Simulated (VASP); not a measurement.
# CeSi2Pb2 (I4/mmm) in VASP: single point with PBEsol

Aim: the single point of CeSi2Pb2 with PBEsol.

All numbers are computed with VASP 6.6.1; they aren't measurements. Logs are shortened: lines on timing, memory, paths and dates and some standing lists are left out, and cuts for length are marked.

### 1 The cell of the first run

The structure is tetragonal, space group I4/mmm (No. 139). The conventional cell has a = 4.497 Å, b = 4.497 Å, c = 11.185 Å, α = 90.00°, β = 90.00°, γ = 90.00°. Ce (site symmetry 4/mmm) has 10 Si at 3.47 to 4.20 Å and 8 Pb at 3.59 Å and 4 Ce at 4.50 Å within 4.6 Å. Pb (site symmetry -4m2) has 4 Si at 2.65 Å and 4 Pb at 3.18 Å and 4 Ce at 3.59 Å within 3.6 Å. Si (site symmetry 4mm) has 4 Pb at 2.65 Å and 1 Si at 2.78 Å and 4 Ce at 3.47 Å within 3.5 Å.

### 2 Single point, PBEsol

INCAR reads:

```
SYSTEM = CeSi2Pb2
ALGO     = Normal         ! electronic algorithm
EDIFF    = 1E-6           ! SCF threshold, eV
ENCUT    = 500            ! plane-wave cutoff, eV
GGA      = PS             ! functional
GGA_COMPAT= .False.      
ISIF     = 2              ! what is computed and relaxed
ISMEAR   = -1             ! smearing method
LASPH    = .True.         ! aspherical terms in the spheres
LCHARG   = .False.        ! write CHGCAR
LMAXMIX  = 6              ! l up to which the mixer works
LREAL    = .False.        ! projectors in reciprocal space
LWAVE    = .False.        ! write WAVECAR
NBANDS   = 32             ! bands
NELM     = 200            ! most SCF steps
PREC     = Accurate       ! precision mode
SIGMA    = 0.1            ! smearing width, eV
```

KPOINTS reads:

```
k-points
0
Gamma
  6 6 6
  0 0 0
```

POSCAR reads:

```
CeSi2Pb2
1.0
    0.0000000000      4.4965300000      0.0000000000
    4.4965300000      0.0000000000      0.0000000000
    2.2482650000      2.2482650000     -5.5926710000
Ce Pb Si
1 2 2
Direct
    0.0000000000      0.0000000000      0.0000000000
    0.7500000000      0.2500000000      0.5000000000
    0.2500000000      0.7500000000      0.5000000000
    0.3758000000      0.3758000000      0.2484000000
    0.6242000000      0.6242000000      0.7516000000
```

Potentials or basis: VASP PAW PBE potentials, release 64 (Ce, Pb_d, Si).

Started as:

```
$ cat potpaw_PBE.64/Ce/POTCAR potpaw_PBE.64/Pb_d/POTCAR potpaw_PBE.64/Si/POTCAR > POTCAR
$ mpirun -np 1 vasp_std > vasp.out
```

OUTCAR:

```text
SYSTEM = CeSi2Pb2
   EDIFF = 1E-6
   ENCUT = 500
   GGA = PS
   ISIF = 2
   ISMEAR = -1
   LASPH = .True.
   LREAL = .False.
   NELM = 200
   PREC = Accurate

 ion  position               nearest neighbor table
   1  0.000  0.000  0.000-   2 3.59   3 3.59   2 3.59   3 3.59   2 3.59   3 3.59   2 3.59   3 3.59

   2  0.750  0.250  0.500-   4 2.65   5 2.65   5 2.65   4 2.65   3 3.18   3 3.18   3 3.18   3 3.18
                             1 3.59   1 3.59   1 3.59   1 3.59
   3  0.250  0.750  0.500-   4 2.65   5 2.65   5 2.65   4 2.65   2 3.18   2 3.18   2 3.18   2 3.18
                             1 3.59   1 3.59   1 3.59   1 3.59
   4  0.376  0.376  0.248-   3 2.65   2 2.65   2 2.65   3 2.65   5 2.78
   5  0.624  0.624  0.752-   3 2.65   2 2.65   2 2.65   3 2.65   4 2.78

  LATTYP: Found a body centered tetragonal cell.
 ALAT       =     4.4965300000
 C/A-ratio  =     2.4875497328

  Lattice vectors:

 A1 = (  -2.2482650000,   2.2482650000,   5.5926710000)
 A2 = (   2.2482650000,  -2.2482650000,   5.5926710000)
 A3 = (   2.2482650000,   2.2482650000,  -5.5926710000)

Analysis of symmetry for initial positions (statically):
=====================================================================
 Subroutine PRICEL returns:
 Original cell was already a primitive cell.

 Routine SETGRP: Setting up the symmetry group for a
 body centered tetragonal supercell.

 Subroutine GETGRP returns: Found 16 space group operations
 (whereof 16 operations were pure point group operations)
 out of a pool of 16 trial point group operations.

The static configuration has the point symmetry D_4h.

Analysis of symmetry for dynamics (positions and initial velocities):
=====================================================================
 Subroutine PRICEL returns:
 Original cell was already a primitive cell.

 Routine SETGRP: Setting up the symmetry group for a
 body centered tetragonal supercell.

 Subroutine GETGRP returns: Found 16 space group operations
 (whereof 16 operations were pure point group operations)
 out of a pool of 16 trial point group operations.

The dynamic configuration has the point symmetry D_4h.

 Subroutine INISYM returns: Found 16 space group operations
 (whereof 16 operations are pure point group operations),
 and found     1 'primitive' translations

----------------------------------------------------------------------------------------

                                     Primitive cell

  volume of cell :     113.0770

  direct lattice vectors                    reciprocal lattice vectors
[... 90 lines left out ...]
   LASPH  =      T    aspherical Exc in radial PAW
   ENCUT  =  500.0 eV  36.75 Ry    6.06 a.u.   8.20  8.20 11.73*2*pi/ulx,y,z
   NELM   =    200;   NELMIN=  2; NELMDL= -5     # of ELM steps
   EDIFF  = 0.1E-05   stopping-criterion for ELM
   LREAL  =      F    real-space projection
   EDIFFG = 0.1E-04   stopping-criterion for IOM
   NSW    =      0    number of steps for IOM
   IBRION =     -1    ionic relax: 0-MD 1-quasi-New 2-CG
   NFREE  =      0    steps in history (QN), initial steepest desc. (CG)
   ISIF   =      2    stress and relaxation
   ISYM   =      2    0-nonsym 1-usesym 2-fastsym
   POTIM  = 0.5000    time-step for ionic-motion
   TEBEG  =    0.0;   TEEND  =   0.0 temperature during run
   PSTRESS=    0.0 pullay stress
   NELECT =      48.0000    total number of electrons
   NUPDOWN=      -1.0000    fix difference up-down
   EMIN   =  10.00;   EMAX   =-10.00  energy-range for DOS
   EFERMI =   0.00;   METHOD = LEGACY
   ISMEAR =    -1;   SIGMA  =   0.10  broadening in eV -4-tet -1-fermi 0-gaus
   EFERMI_NEDOS =   21; number of points for ismear=-14 and -15
   IALGO  =     38    algorithm
   IMIX   =      4    mixing-type and parameters
     AMIX     =   0.40;   BMIX     =  1.00
     AMIX_MAG =   1.60;   BMIX_MAG =  1.00
  volume/ion in A,a.u.               =      22.62       152.62
  Fermi-wavevector in a.u.,A,eV,Ry     =   1.230355  2.325034 20.596143  1.513774
  Thomas-Fermi vector in A             =   2.365207
   LORBIT       =      0    0 simple, 1 ext, 2 COOP (PROOUT), +10 PAW based schemes
   GGA     = PS    functional components
   LHFCALC =     F    Hartree Fock is set to
   AEXX    =    0.0000 exact exchange contribution
   IVDW    =     0    specifies the selected vdW correction
   LEPSILON=     F    determine dielectric tensor
   LRPA    =     F    only Hartree local field effects (RPA)
 non-spin polarized calculation
  energy-cutoff  :      500.00
  volume of cell :      113.08
 maximum number of plane-waves:      2897
 NGX is ok and might be reduce to    36

 number of electron      47.9999998 magnetization

 Free energy of the ion-electron system (eV)
  ---------------------------------------------------
  ext. energy  EPLUGINS =         0.00000000
  ---------------------------------------------------
  free energy    TOTEN  =       -23.99830244 eV

  energy without entropy =      -23.67120791  energy(sigma->0) =      -23.83475518

 E-fermi :   9.1704     XC(G=0): -10.9086

 val. band max:        9.1646325187   @ k =  -0.1667   0.5000   0.1667
 cond. band min:       9.1721356580   @ k =  -0.3333   0.1667   0.0000
 fundamental gap:      0.0075031394
 Fermi energy:         9.1703929227

 k-point     1 :       0.0000    0.0000    0.0000
  band No.  band energies     occupation
      1     -25.8758      2.00000
      2      -8.9264      2.00000
      3      -8.7702      2.00000
      4      -8.7702      2.00000
      5      -8.7050      2.00000
      6      -8.5616      2.00000
[... 829 lines left out ...]
     31       9.6900      0.01102
     32       9.9759      0.00063

 [... further k-points ...]
[... 5 lines left out ...]
  --------------------------------------------------------------------------------------
  -------------------------------------------------------------------------------------
  Total       10.6028028     10.6028028      2.7662611      0.0000000     -0.0000000      0.0000000
  in kB      150.2301172    150.2301172     39.1948930      0.0000000     -0.0000000      0.0000000
  external PRESSURE =     113.2183758 kB  Pullay stress =       0.0000000 kB

 VOLUME and BASIS-vectors are now :
 -----------------------------------------------------------------------------
  energy-cutoff  :      500.00
  volume of cell :      113.08
      direct lattice vectors                 reciprocal lattice vectors
     0.000000000  4.496530000  0.000000000     0.000000000  0.222393712  0.089402720
     4.496530000  0.000000000  0.000000000     0.222393712  0.000000000  0.089402720
     2.248265000  2.248265000 -5.592671000     0.000000000  0.000000000 -0.178805440

 POSITION                                       TOTAL-FORCE (eV/Angst)
 -----------------------------------------------------------------------------------
      0.00000      0.00000      0.00000         0.000000     -0.000000      0.000000
      2.24826      4.49653     -2.79634         0.000000      0.000000      0.000000
      4.49653      2.24826     -2.79634        -0.000000     -0.000000      0.000000
      2.24826      2.24826     -1.38922         0.000000      0.000000      3.234106
      4.49653      4.49653     -4.20345        -0.000000     -0.000000     -3.234106
 -----------------------------------------------------------------------------------
    total drift:                                0.000000      0.000000      0.000000

  FREE ENERGIE OF THE ION-ELECTRON SYSTEM (eV)
  ---------------------------------------------------
  free  energy   TOTEN  =       -23.9983024405 eV

  energy  without entropy=      -23.6712079132  energy(sigma->0) =      -23.83475518
```

OSZICAR:

```text
N       E                     dE             d eps       ncg     rms          rms(c)
DAV:   1     0.485541979693E+03    0.48554E+03   -0.20877E+04  1920   0.174E+03
DAV:   2     0.501742232405E+02   -0.43537E+03   -0.40442E+03  1928   0.388E+02
DAV:   3    -0.201750429781E+02   -0.70349E+02   -0.66673E+02  2632   0.173E+02
DAV:   4    -0.240243957596E+02   -0.38494E+01   -0.37324E+01  2488   0.405E+01
DAV:   5    -0.243444290342E+02   -0.32003E+00   -0.31843E+00  3664   0.938E+00    0.532E+00
DAV:   6    -0.242113907219E+02    0.13304E+00   -0.13271E+00  3120   0.107E+01    0.551E+00
DAV:   7    -0.241586949137E+02    0.52696E-01   -0.13662E+00  2896   0.555E+00    0.466E+00
DAV:   8    -0.240330156683E+02    0.12568E+00   -0.72016E-01  3064   0.598E+00    0.234E+00
DAV:   9    -0.239989410073E+02    0.34075E-01   -0.12324E-01  2776   0.226E+00    0.381E-01
DAV:  10    -0.239983028321E+02    0.63818E-03   -0.72458E-03  3240   0.473E-01    0.113E-01
DAV:  11    -0.239982923288E+02    0.10503E-04   -0.65974E-04  3280   0.130E-01    0.452E-02
DAV:  12    -0.239983333330E+02   -0.41004E-04   -0.13572E-04  3360   0.884E-02    0.751E-02
DAV:  13    -0.239983019917E+02    0.31341E-04   -0.99770E-05  2784   0.621E-02    0.655E-03
DAV:  14    -0.239983024405E+02   -0.44877E-06   -0.48206E-06  2016   0.136E-02
   1 F= -.23998302E+02 E0= -.23834755E+02  d E =-.327095E+00
```

Run time: 3 min. Hardware: 1 thread of Intel Xeon (Emerald Rapids), shared host; peak memory 0.31 GiB.

What came out:

- Free energy: -23.9983 eV
- Pressure: 11.3 GPa
- Largest force: 3.234 eV/Å
- Band gap on the k mesh: zero (bands 24 and 25 overlap by 0.85 eV)

Forces in eV/Å, atoms in the order of the input:
```
Ce   0.000  0.000  0.000
Pb   0.000  0.000  0.000
Pb   0.000  0.000  0.000
Si   0.000  0.000  3.234
Si   0.000  0.000 -3.234
```

Levels at points of the mesh, in eV from the Fermi level:
| k point | band 21 | band 22 | band 23 | band 24 | band 25 | band 26 | band 27 | band 28 |
| --- | --- | --- | --- | --- | --- | --- | --- | --- |
| (0.00, 0.00, 0.00) | -1.96 | -1.39 | -1.39 | -0.30 | 0.34 | 0.35 | 0.35 | 0.39 |
| (0.50, 0.00, 0.00) | -2.57 | -2.46 | -1.62 | -1.53 | -0.14 | 0.27 | 0.29 | 0.36 |
| (0.50, 0.50, 0.00) | -3.95 | -1.47 | 0.01 | 0.27 | 0.35 | 0.36 | 0.38 | 0.42 |
| (0.00, 0.00, 0.50) | -2.29 | -1.60 | -0.69 | -0.69 | -0.38 | 0.15 | 0.15 | 0.34 |

Caveat: the stress differs along the axes, from 4 to 15 GPa; the PAW data sets were made with another functional, which shifts forces and pressure a little; spin-orbit coupling is left out, which moves the levels of the heavy elements; semilocal functionals describe open f shells poorly, which spoils levels, moments and volumes. Spin polarisation is off, so any magnetic state and its effect on volume and gap are missing.
